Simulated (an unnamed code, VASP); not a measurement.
# One calculation of NbTlTe4, two programs

```xyz
6
Lattice="-4.4688 4.4688 2.7537 4.4688 -4.4688 2.7537 4.4688 4.4688 -2.7537" Properties=species:S:1:pos:R:3 pbc="T T T"
Nb    0.0000    0.0000    4.8285
Tl    0.0000    0.0000    2.0748
Te    1.7762    4.4688    2.0757
Te   -1.7762    4.4688    2.0757
Te    4.4688   -1.7762    2.0757
Te    4.4688    1.7762    2.0757
```

Alike in both runs: functional PBE; k mesh 8 × 8 × 8; occupations gaussian, width 0.1 eV; no spin polarisation.

The unnamed code relaxed the structure, and its values are those at the end. VASP's run is a single point on that final structure, the one shown.

|  | VASP | unnamed code |
| --- | --- | --- |
| version | VASP 6.6.1 | unnamed code |
| potentials or method | VASP PAW PBE potentials, release 64 (Nb_sv, Tl_d, Te) | scalar-relativistic, plane waves, PAW |
| plane-wave cutoff (eV) | 520 | 420 |
| valence electrons in the cell | 50 | 90 |

```tsv
	VASP	unnamed code	unnamed code less VASP
gap on the k mesh at the Fermi level (eV)	none	none	-
pressure (GPa)	-0.1	0.0	+0.08
rms of the force components (eV/Å)	0.008	0.003	-0.0053
```

A gap of «none» marks a metal or a gap that the smearing closes. The functional is the same, so the differences come from potentials, cutoffs and numerics. VASP's potentials hold 50 valence electrons a cell and the unnamed code's 90, so a difference there can come from the potentials and not from the codes.

Neither program's run includes spin-orbit coupling.

Time and hardware:

- unnamed code: 162 s of wall time on 1 thread of an AMD EPYC 7B13 (Zen 3), started by `dft run input.yaml --threads 1 --pin off --max-ram 2560MiB --backend cpu --events-out ev --progress --plain --runs-dir out`.

Each time is that of a single run on a shared host, so it is rough. The unnamed code's time covers its whole relaxation, of 3 steps. The unnamed code was a development build.
